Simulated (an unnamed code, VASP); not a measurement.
## Two plane-wave programs on MgSe

```
Mg Se
1.0
     0.00000    2.99413    2.99413
     2.99413    0.00000    2.99413
     2.99413    2.99413    0.00000
Mg Se
1 1
Cartesian
  0.0000 0.0000 0.0000
  1.4971 1.4971 1.4971
```

Alike in both runs: functional PBE; k mesh 4 × 4 × 4; occupations gaussian, width 0.15 eV; no spin polarisation.

The unnamed code relaxed the structure, and its values are those at the end. VASP's run is a single point on that final structure, the one shown.

```csv
,VASP,unnamed code
version,VASP 6.6.1,unnamed code
potentials or method,"VASP PAW PBE potentials, release 64 (Mg, Se), cutoff 600 eV","scalar-relativistic, plane waves, PAW"
valence electrons in the cell,8,26
```

```csv
,VASP,unnamed code,unnamed code less VASP
gap on the k mesh at the Fermi level (eV),2.54,2.55,+0.008
least direct gap on the mesh (eV),2.54,2.55,+0.008
pressure (GPa),0.2,0.3,+0.05
```

The functional is the same, so the differences come from potentials, cutoffs and numerics. VASP's potentials hold 8 valence electrons a cell and the unnamed code's 26, so a difference there can come from the potentials and not from the codes.

The k mesh is coarse, so the values compare programs but aren't converged.

Cost of the runs:

- unnamed code: 4.1 s of wall time on 1 thread of an Intel Xeon at 2.3 GHz, started by `dft run input.yaml --threads 1 --pin off --max-ram 2304MiB --backend cpu --events-out ev --progress --plain --runs-dir out`.

Each run was timed once on a host shared with other jobs, which can slow it. The unnamed code's time covers its whole relaxation, of 3 steps. The unnamed code was a development build. These times show the scale of the cost.
